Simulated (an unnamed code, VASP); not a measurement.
SnS2 in VASP and in the unnamed code

```
S Sn
1.0
     6.38980    0.00000    0.00000
    -3.19490    5.53373    0.00000
     0.00000    0.00000   24.52000
S Sn
6 3
Cartesian
  2.1299 3.6892 14.0772
  -1.0337 5.5123 14.0766
  5.3594 1.8604 14.0764
  1.0965 1.8311 16.9896
  4.2670 3.6847 16.9892
  1.0920 5.5461 16.9896
  0.0219 3.6873 15.5577
  0.0219 -0.0017 15.5273
  3.2168 1.8426 15.5225
```

Alike in both runs: task single point; functional PBEsol; dispersion D4; k mesh 6 × 6 × 1; occupations gaussian, width 0.04 eV; no spin polarisation.

```csv
,VASP,unnamed code
version,VASP 6.6.1,unnamed code
potentials or method,"VASP PAW PBE potentials, release 64 (S, Sn_d), cutoff 400 eV","scalar-relativistic, plane waves, PAW"
valence electrons in the cell,78,78
```

```csv
,VASP,unnamed code,unnamed code less VASP
gap on the k mesh at the Fermi level (eV),1.57,1.57,-0.002
least direct gap on the mesh (eV),1.80,1.79,-0.002
rms of the force components (eV/Å),0.036,0.036,0.0000
```

VASP's potentials were made for PBE, not for PBEsol, and the unnamed code warns of the same on its side.

Run times:

- unnamed code: 17 s of wall time on 6 threads of an Arm Neoverse V2, started by `dft run input.yaml --threads 6 --pin off --max-ram 17408MiB --backend cpu --events-out ev --progress --plain --runs-dir out`.

Each run was timed once on a shared host, so it is rough. A run may also have computed things that aren't shown. The unnamed code was a development build.
